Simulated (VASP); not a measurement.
A run of VASP 6.6.1 is set up as follows.

File POSCAR:

```
HfO2
1.0
    3.4336249585      0.0000000000      0.0000000000
    0.0000000000      3.4336249585      0.0000000000
    0.0000000000      0.0000000000      5.3269279430
Hf O
2 4
Direct
    0.5000000000      0.5000000000      0.5000000000
    0.0000000000      0.0000000000      0.0000000000
    0.0000000000      0.5000000000      0.6981028425
    0.5000000000      0.0000000000      0.8018971575
    0.5000000000      0.0000000000      0.3018971575
    0.0000000000      0.5000000000      0.1981028425
```

INCAR.step1

```
SYSTEM = HfO2
ALGO = Normal ; EDIFF = 1E-4
ENCUT = 520 ; GGA = PE
GGA_COMPAT = .False. ; ISMEAR = 0
KPAR = 4 ; LASPH = .True.
LCHARG = .False. ; LMAXMIX = 4
LREAL = .False. ; LSORBIT = .True.
LWAVE = .True. ; MAGMOM = 0 0 0 0 0 0 0 0 0 0 0 0 0 0 0 0 0 0
NBANDS = 60 ; NELM = 150
PREC = Accurate ; SIGMA = 0.01
```

Contents of INCAR.step2:

```
SYSTEM = HfO2
ALGO = Normal ; EDIFF = 1E-7
ENCUT = 520 ; GGA_COMPAT = .False.
ISIF = 2 ; ISMEAR = 0
ISTART = 1 ; KPAR = 4
LASPH = .True. ; LCHARG = .True.
LMAXMIX = 4 ; LMIXTAU = .True.
LORBIT = 11 ; LORBMOM = .True.
LREAL = .False. ; LSORBIT = .True.
LVHAR = .True. ; LWAVE = .False.
MAGMOM = 0 0 0 0 0 0 0 0 0 0 0 0 0 0 0 0 0 0 ; METAGGA = R2SCAN
NBANDS = 60 ; NELM = 150
PREC = Accurate ; SIGMA = 0.01
```

The input KPOINTS:

```
k-points
0
Gamma
  8 8 6
  0 0 0
```

Potentials or basis: VASP PAW PBE potentials, release 64 (Hf_pv, O).

Command:

```sh
$ cat potpaw_PBE.64/Hf_pv/POTCAR potpaw_PBE.64/O/POTCAR > POTCAR
$ cp INCAR.step1 INCAR
$ mpirun -np 4 vasp_ncl > vasp.out
$ cp INCAR.step2 INCAR
$ mpirun -np 4 vasp_ncl > vasp.out
```

Problem. What does it give for the largest force?

Solution. 0.080 eV/Å.

Problem. Estimate the net moment.

Solution. 0.00 μB per cell.

Problem. Estimate the pressure.

Solution. 14.4 GPa.

Forces in eV/Å, atoms in the order of the input:
```
Hf   0.000  0.000  0.000
Hf   0.000  0.000  0.000
O    0.000  0.000 -0.080
O    0.000  0.000  0.080
O    0.000  0.000  0.080
O    0.000  0.000 -0.080
```

Caveat: the cell differs from its parent crystal (epitaxial xy strain -4.0%); the stress differs along the axes, from -4 to 23 GPa; the PAW data sets were made with another functional, which shifts forces and pressure a little.

Timing: the r2SCAN single point with spin-orbit coupling behind this (6 atoms in its input) took 23 min of wall time on 4 MPI ranks of virtual AMD Turin. The host was shared, so the time is rough.
